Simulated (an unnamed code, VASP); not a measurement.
# Two plane-wave programs on ScAsSe4

```
Sc As Se
1.0
    -3.10828    3.10828    3.28947
     3.10828   -3.10828    3.28947
     3.10828    3.10828   -3.28947
Sc As Se
1 1 4
Direct
  0.00000 0.00000 0.00000
  0.50000 0.50000 0.00000
  0.39861 0.89861 0.79722
  0.10139 0.60139 0.20278
  0.60139 0.39861 0.50000
  0.89861 0.10139 0.50000
```

Change from the starting cell: species swapped into the Hf4AlSi type (I422, No. 97).

Alike in both runs: functional PBE; k mesh 3 × 3 × 3; occupations gaussian, width 0.15 eV; no spin polarisation.

The unnamed code relaxed the structure, and its values are those at the end. VASP's run is a single point on that final structure, the one shown.

|  | VASP | unnamed code |
| --- | --- | --- |
| version | VASP 6.6.1 | unnamed code |
| potentials or method | VASP PAW PBE potentials, release 64 (Sc_sv, As, Se) | scalar-relativistic, plane waves, PAW |
| plane-wave cutoff (eV) | 500 | 420 |
| valence electrons in the cell | 40 | 90 |

|  | VASP | unnamed code | unnamed code less VASP |
| --- | --- | --- | --- |
| gap on the k mesh at the Fermi level (eV) | none | none | - |
| pressure (GPa) | 0.3 | 0.2 | -0.09 |
| rms of the force components (eV/Å) | 0.018 | 0.020 | +0.0014 |

A gap of «none» marks a metal or a gap that the smearing closes. The functional is the same, so the differences come from potentials, cutoffs and numerics. VASP's potentials hold 40 valence electrons a cell and the unnamed code's 90, so a difference there can come from the potentials and not from the codes.

The k mesh is coarse, so the values compare programs but aren't converged.

Cost of the runs:

|  | unnamed code | VASP |
| --- | --- | --- |
| wall time | 28 s | not given |
| run on | 1 thread | 1 core |
| processor | Intel Xeon 6975P-C (Granite Rapids) | Intel Xeon 8259CL |
| launch command | `dft run input.yaml --threads 1 --pin off --max-ram 2560MiB --backend cpu --events-out ev --progress --plain --runs-dir out` | `mpirun -np 1 vasp_std > vasp.out` |

Each run was timed once on a host shared with other jobs, which can slow it. The unnamed code's time covers its whole relaxation, of 9 steps. The unnamed code was a development build.
